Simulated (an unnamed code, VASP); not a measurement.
One calculation of RuWO4, two programs

```
O Ru W
1.0
     0.02884   -4.81257    2.88462
    -4.81259    0.02884    2.88462
    -4.78912   -4.78910   -2.89343
O Ru W
12 3 3
Direct
  0.23302 0.23110 0.48860
  0.56087 0.55896 0.15074
  0.91354 0.91163 0.78363
  0.08444 0.08253 0.19034
  0.42751 0.42560 0.87913
  0.77712 0.77521 0.51680
  0.63983 0.01656 0.16064
  0.94522 0.36770 0.84252
  0.30085 0.72211 0.49559
  0.01848 0.63792 0.16064
  0.36961 0.94331 0.84253
  0.72402 0.29893 0.49559
  0.33359 0.33168 0.68050
  0.31936 0.31745 0.17850
  0.66452 0.66261 0.83341
  0.65924 0.65733 0.33449
  0.01320 0.01129 0.97377
  0.02117 0.01925 0.47987
```

Alike in both runs: functional PBE; k mesh 4 × 4 × 3; occupations gaussian, width 0.1 eV; no spin polarisation.

The unnamed code relaxed the structure, and its values are those at the end. VASP's run is a single point on that final structure, the one shown.

|  | VASP | unnamed code |
| --- | --- | --- |
| version | VASP 6.6.1 | unnamed code |
| potentials or method | VASP PAW PBE potentials, release 64 (O, Ru_pv, W_sv) | scalar-relativistic, plane waves, PAW |
| plane-wave cutoff (eV) | 520 | 420 |
| valence electrons in the cell | 156 | 162 |

```csv
,VASP,unnamed code,unnamed code less VASP
gap on the k mesh at the Fermi level (eV),none,none,-
pressure (GPa),1.4,0.0,-1.33
rms of the force components (eV/Å),0.073,0.010,-0.0635
```

A gap of «none» marks a metal or a gap that the smearing closes. With one functional, cell and mesh, what is left measures potentials, basis and numerics. VASP's potentials hold 156 valence electrons a cell and the unnamed code's 162, so a difference there can come from the potentials and not from the codes.

Spin-orbit coupling is off throughout.

Cost of the runs:

|  | unnamed code | VASP |
| --- | --- | --- |
| wall time | 53 s | not given |
| run on | 4 threads | 1 core |
| processor | Intel Xeon Platinum 8259CL (Skylake/Cascade Lake) | Intel Xeon 6975P-C (Granite Rapids) |
| launch command | `dft run input.yaml --threads 4 --pin off --max-ram 9216MiB --backend cpu --events-out ev --progress --plain --runs-dir out` | `mpirun -np 1 vasp_std > vasp.out` |

Each run was timed once on a shared host, so it is rough. The unnamed code's time covers its whole relaxation, of 4 steps. The unnamed code was a development build. These times show the scale of the cost.
